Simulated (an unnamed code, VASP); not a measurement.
C in VASP and in the unnamed code

File POSCAR:

```
C
1.0
    0.0000000000      1.7801243542      1.7801243542
    1.7801243542      0.0000000000      1.7801243542
    1.7801243542      1.7801243542      0.0000000000
C
2
Direct
    0.0000000000      0.0000000000      0.0000000000
    0.2500000000      0.2500000000      0.2500000000
```

The input INCAR.step1:

```
  ALGO = Normal
  EDIFF = 1E-5
  ENCUT = 520
  GGA = PE
  ISIF = 2
  ISMEAR = 0
  LASPH = T
  LCHARG = F
  LREAL = F
  LWAVE = T
  NBANDS = 11
  NELM = 100
  PREC = Accurate
  SIGMA = 0.01
```

The input INCAR.step2:

```
  AEXX = 0.25
  ALGO = Normal
  EDIFF = 1E-7
  ENCUT = 520
  ISIF = 2
  ISMEAR = 0
  ISTART = 1
  LASPH = T
  LCHARG = F
  LHFCALC = T
  LMIXTAU = T
  LREAL = F
  LWAVE = F
  METAGGA = R2SCAN
  NBANDS = 11
  NELM = 100
  PREC = Accurate
  PRECFOCK = Normal
  SIGMA = 0.01
```

Contents of KPOINTS:

```
k-points
0
Gamma
  8 8 8
```

Input for the unnamed code:

```yaml
crystal:
  lattice:
    - [0.0, 1.7801243542, 1.7801243542]
    - [1.7801243542, 0.0, 1.7801243542]
    - [1.7801243542, 1.7801243542, 0.0]
  atoms:
    - { symbol: C, position: [0.0, 0.0, 0.0] }
    - { symbol: C, position: [0.25, 0.25, 0.25] }
kpoints:
  mp_grid: { grid: [8, 8, 8] }
  band_path:
    path:
      - [0.0, 0.0, 0.0]
      - [0.5, 0.0, 0.5]
      - [0.625, 0.25, 0.625]
      - [0.375, 0.375, 0.75]
      - [0.5, 0.5, 0.5]
      - [0.5, 0.25, 0.75]
      - [0.35, 0.0, 0.35]
    npoints: 1
hamiltonian:
  xc: r2scan0
scf:
  occupations: { method: fixed }
  n_extra_bands: 4
output:
  forces: true
  stress: true
  eigenvalues: true
```

Alike in both runs: task single point; functional r2SCAN0; k mesh 8 × 8 × 8; no spin polarisation.

|  | VASP | unnamed code |
| --- | --- | --- |
| version | VASP 6.6.1 | unnamed code |
| potentials or method | VASP PAW PBE potentials, release 64 (C) | plane waves, PAW |
| plane-wave cutoff (eV) | 520 | 500 |
| occupations | gaussian, width 0.01 eV | fixed |
| valence electrons in the cell | 8 | 8 |

|  | VASP | unnamed code | unnamed code less VASP |
| --- | --- | --- | --- |
| gap on the k mesh at the Fermi level (eV) | 6.14 | 6.15 | +0.011 |
| pressure (GPa) | -6.9 | -7.9 | -1.01 |

VASP's potentials were made for PBE, not for r2SCAN0. The unnamed code's warnings: stress exchange threshold loose, stress scf threshold loose.

Run times:

|  | VASP | unnamed code |
| --- | --- | --- |
| wall time | not given | 35 s |
| run on | 1 core | 1 thread |
| processor | Intel Xeon Platinum 8375C (Ice Lake) | Intel Xeon Platinum 8259CL (Skylake/Cascade Lake) |
| launch command | `mpirun -np 1 vasp_std > vasp.out` | `dft run input.yaml --threads 1 --pin off --max-ram 2304MiB --backend cpu --events-out ev --progress --plain --runs-dir out` |

Each run was timed once on a host shared with other jobs, which can slow it. A time includes anything else that the run computed. The unnamed code was a development build.
